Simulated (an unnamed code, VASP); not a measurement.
# Two plane-wave programs on CaOsC2

```
Ca Os C
1.0
     3.38360    0.00000    0.00000
    -1.69180    2.93028    0.00000
     0.00000    0.00000   11.74944
Ca Os C
2 2 4
Direct
  0.00000 0.00000 0.37709
  0.00000 0.00000 0.87709
  0.33333 0.66667 0.15862
  0.66667 0.33333 0.65862
  0.33333 0.66667 0.00648
  0.66667 0.33333 0.20986
  0.66667 0.33333 0.50648
  0.33333 0.66667 0.70986
```

Change from the starting cell: the structure that the rattled cell fell into.

Alike in both runs: task single point; functional PBE; k mesh 6 × 6 × 2; occupations gaussian, width 0.1 eV; no spin polarisation.

```csv
,VASP,unnamed code
version,VASP 6.6.1,unnamed code
potentials or method,"VASP PAW PBE potentials, release 64 (Ca_sv, Os, C)","scalar-relativistic, plane waves, PAW"
plane-wave cutoff (eV),520,420
valence electrons in the cell,52,68
```

|  | VASP | unnamed code | unnamed code less VASP |
| --- | --- | --- | --- |
| gap on the k mesh at the Fermi level (eV) | none | none | - |
| pressure (GPa) | 1.8 | 0.5 | -1.38 |
| traceless stress, the component that is largest in VASP (GPa) | 0.55 | -0.39 | -0.938 |
| rms of the force components (eV/Å) | 0.144 | 0.012 | -0.1320 |

Atom by atom the forces differ by 0.149 eV/Å (rms over components). A gap of «none» marks a metal or a gap that the smearing closes. The functional is the same, so the differences come from potentials, cutoffs and numerics. VASP's potentials hold 52 valence electrons a cell and the unnamed code's 68, so a difference there can come from the potentials and not from the codes.

Neither program's run includes spin-orbit coupling.

Time and hardware:

|  | VASP | unnamed code |
| --- | --- | --- |
| wall time | not given | 12 s |
| run on | 1 core | 1 thread |
| processor | virtual AMD Turin | Intel Xeon at 2.5 GHz (Skylake/Cascade Lake) |
| launch command | `mpirun -np 1 vasp_std > vasp.out` | `dft run input.yaml --threads 1 --pin off --max-ram 2560MiB --backend cpu --events-out ev --progress --plain --runs-dir out` |

Each time is that of a single run on a shared host, so it is rough. A time includes anything else that the run computed. The unnamed code was a development build.
